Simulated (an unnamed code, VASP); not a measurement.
**Two plane-wave programs on F**

```xyz
4
Lattice="2.8182 -1.7912 0.2974 2.8182 1.7912 0.2974 -0.8360 0.0000 6.7469" Properties=species:S:1:pos:R:3 pbc="T T T"
F     4.1331   -0.5881    1.1921
F     1.0852   -0.5881    2.7762
F     0.6672    0.5881    6.1496
F     3.7151    0.5881    4.5656
```

Alike in both runs: task single point; functional PBE; dispersion D3(BJ); k mesh 8 × 8 × 4; occupations gaussian, width 0.05 eV; no spin polarisation.

|  | VASP | unnamed code |
| --- | --- | --- |
| version | VASP 6.6.1 | unnamed code |
| potentials or method | VASP PAW PBE potentials, release 64 (F) | scalar-relativistic, plane waves, PAW |
| plane-wave cutoff (eV) | 520 | 520 |
| valence electrons in the cell | 28 | 28 |

|  | VASP | unnamed code | unnamed code less VASP |
| --- | --- | --- | --- |
| gap on the k mesh at the Fermi level (eV) | 1.09 | 1.13 | +0.041 |
| least direct gap on the mesh (eV) | 1.09 | 1.13 | +0.041 |
| pressure (GPa) | -9.4 | -9.2 | +0.24 |
| traceless stress, the component that is largest in VASP (GPa) | -13.01 | -13.45 | -0.434 |
| rms of the force components (eV/Å) | 1.847 | 1.912 | +0.0645 |

Atom by atom the forces differ by 0.065 eV/Å (rms over components).

Cost of the runs:

- unnamed code: 4.4 s of wall time on 1 thread of an Arm Neoverse V2, started by `dft run input.yaml --threads 1 --pin off --max-ram 2048MiB --backend cpu --events-out ev --progress --plain --runs-dir out`.

Each run was timed once on a host shared with other jobs, which can slow it. A run may also have computed things that aren't shown. The unnamed code was a development build. These times show the scale of the cost.
